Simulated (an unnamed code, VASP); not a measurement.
# Two plane-wave programs on CaF2

The input INCAR:

```
SYSTEM = CaF2
PREC = Accurate ; ENCUT = 600
EDIFF = 1E-6 ; ISMEAR = 0
SIGMA = 0.05 ; LREAL = .FALSE.
LASPH = .TRUE. ; NELM = 120
ALGO = Normal ; ISIF = 2
LWAVE = .FALSE. ; LCHARG = .FALSE.
GGA = PS ; NBANDS = 19
GGA_COMPAT = .FALSE.
```

File KPOINTS:

```
Automatic mesh
0
G
  8 8 8
  0 0 0
```

The input POSCAR:

```
CaF2
1.0
    3.6890854388      0.0000000000      0.0000000000
    0.0000000000      3.6890854388      0.0000000000
    0.0000000000      0.0000000000      3.1228355737
Ca F
1 2
Direct
    0.0000000000      0.0000000000      0.5000000000
    0.0000000000      0.5000000000      0.0000000000
    0.5000000000      0.0000000000      0.0000000000
```

Input for the unnamed code:

```yaml
crystal:
  lattice:
    - [3.6890854388, 0.0, 0.0]
    - [0.0, 3.6890854388, 0.0]
    - [0.0, 0.0, 3.1228355737]
  atoms:
    - { symbol: Ca, position: [0.0, 0.0, 0.5] }
    - { symbol: F, position: [0.0, 0.5, 0.0] }
    - { symbol: F, position: [0.5, 0.0, 0.0] }
kpoints:
  mp_grid: { grid: [8, 8, 8] }
hamiltonian:
  xc: pbesol
scf:
  occupations: { method: gaussian, width: 0.05 }
  eigensolver: { kind: davidson }
  convergence: { dr2_threshold: 1.0e-06 }
output:
  forces: true
  eigenvalues: true
  stress: true
accuracy: medium
```

Alike in both runs: task single point; functional PBEsol; k mesh 8 × 8 × 8; occupations gaussian, width 0.05 eV; no spin polarisation.

```csv
,VASP,unnamed code
version,VASP 6.6.1,unnamed code
potentials or method,"VASP PAW PBE potentials, release 64 (Ca_sv, F)","scalar-relativistic, plane waves, PAW"
plane-wave cutoff (eV),600,420
valence electrons in the cell,24,24
```

|  | VASP | unnamed code | unnamed code less VASP |
| --- | --- | --- | --- |
| gap on the k mesh at the Fermi level (eV) | 4.84 | 4.85 | +0.014 |
| pressure (GPa) | -4.0 | -4.1 | -0.12 |
| traceless stress, the component that is largest in VASP (GPa) | -6.32 | -6.44 | -0.119 |

VASP's potentials were made for PBE, not for PBEsol. The unnamed code's warnings: force scf threshold loose, stress scf threshold loose.

Cost of the runs:

|  | unnamed code | VASP |
| --- | --- | --- |
| wall time | 5.1 s | not given |
| run on | 1 thread | 1 core |
| processor | not recorded | AMD EPYC 9R45 (Zen 5) |
| launch command | `dft run input.yaml --threads 1 --pin off --max-ram 1228MiB --backend cpu --events-out ev --progress --plain --runs-dir out` | `mpirun -np 1 vasp_std > vasp.out` |

Each run was timed once on a host shared with other jobs, which can slow it. A time includes anything else that the run computed. The unnamed code was a development build.
